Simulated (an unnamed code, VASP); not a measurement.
## Two plane-wave programs on Ba2Cu

INCAR

```
PREC = Accurate
ENCUT = 600
EDIFF = 1E-6
ISMEAR = 0
SIGMA = 0.1
LREAL = F
LASPH = T
NELM = 60
ALGO = Fast
ISIF = 3
LWAVE = F
LCHARG = F
GGA = PE
IBRION = 2
NSW = 90
EDIFFG = -0.04
```

KPOINTS

```
regular mesh
0
Gamma
  6 6 6
```

The input POSCAR:

```
Ba2Cu
1.0
    5.1157225153      0.0000000000      0.0000000000
   -2.5578612577      4.4303456571      0.0000000000
    0.0000000000      0.0000000000      3.5982160762
Ba Cu
2 1
Direct
    0.3333333333      0.6666666667      0.5000000000
    0.6666666667      0.3333333333      0.5000000000
    0.0000000000      0.0000000000      0.0000000000
```

Input for the unnamed code:

```yaml
crystal:
  lattice:
    - [5.1157225153, 0.0, 0.0]
    - [-2.5578612577, 4.4303456571, 0.0]
    - [0.0, 0.0, 3.5982160762]
  atoms:
    - { symbol: Ba, position: [0.3333333333, 0.6666666667, 0.5] }
    - { symbol: Ba, position: [0.6666666667, 0.3333333333, 0.5] }
    - { symbol: Cu, position: [0.0, 0.0, 0.0] }
basis:
  ecutwfc: 420
kpoints:
  mp_grid: { grid: [6, 6, 6] }
hamiltonian:
  xc: pbe
scf:
  occupations: { method: gaussian, width: 0.1 }
  lower_state_search: "off"
output:
  forces: true
  stress: true
  eigenvalues: true
relax:
  adjacent_minimum: "off"
  f_tol: 0.04
  max_steps: 70
  cell: { stress_tol: 0.4 }
```

Alike in both runs: task relaxation of cell and atoms; functional PBE; k mesh 6 × 6 × 6; occupations gaussian, width 0.1 eV; no spin polarisation.

|  | VASP | unnamed code |
| --- | --- | --- |
| version | VASP 6.6.1 | unnamed code |
| potentials or method | VASP PAW PBE potentials, release 64 (Ba_sv, Cu), cutoff 600 eV | scalar-relativistic, plane waves, PAW |
| valence electrons in the cell | 31 | 39 |

```csv
,VASP,unnamed code,unnamed code less VASP
"gap on the k mesh at the Fermi level, each at its own relaxed structure (eV)",none,none,-
relaxed volume (Å³/atom),35.65,33.84,-1.810
relaxed cell length with the largest relative difference (Å),5.805,5.700,-0.1046
```

A gap of «none» marks a metal or a gap that the smearing closes. One of these differences is far larger than is usual between the two programs; its cause wasn't traced. VASP's potentials hold 31 valence electrons a cell and the unnamed code's 39, so a difference there can come from the potentials and not from the codes.

Neither program's run includes spin-orbit coupling. Noted on VASP's run: the volume moved by over 15 %.

Run times:

|  | unnamed code | VASP |
| --- | --- | --- |
| wall time | 35 s | not given |
| run on | 1 thread | 1 core |
| processor | Arm Neoverse V1 | AMD EPYC 9R45 (Zen 5) |
| launch command | `dft run input.yaml --threads 1 --pin off --max-ram 2560MiB --backend cpu --events-out ev --progress --plain --runs-dir out` | `mpirun -np 1 vasp_std > vasp.out` |

Each time is that of a single run on a host shared with other jobs, which can slow it. The unnamed code's time covers its whole relaxation, of 6 steps. The unnamed code was a development build. These times show the scale of the cost.
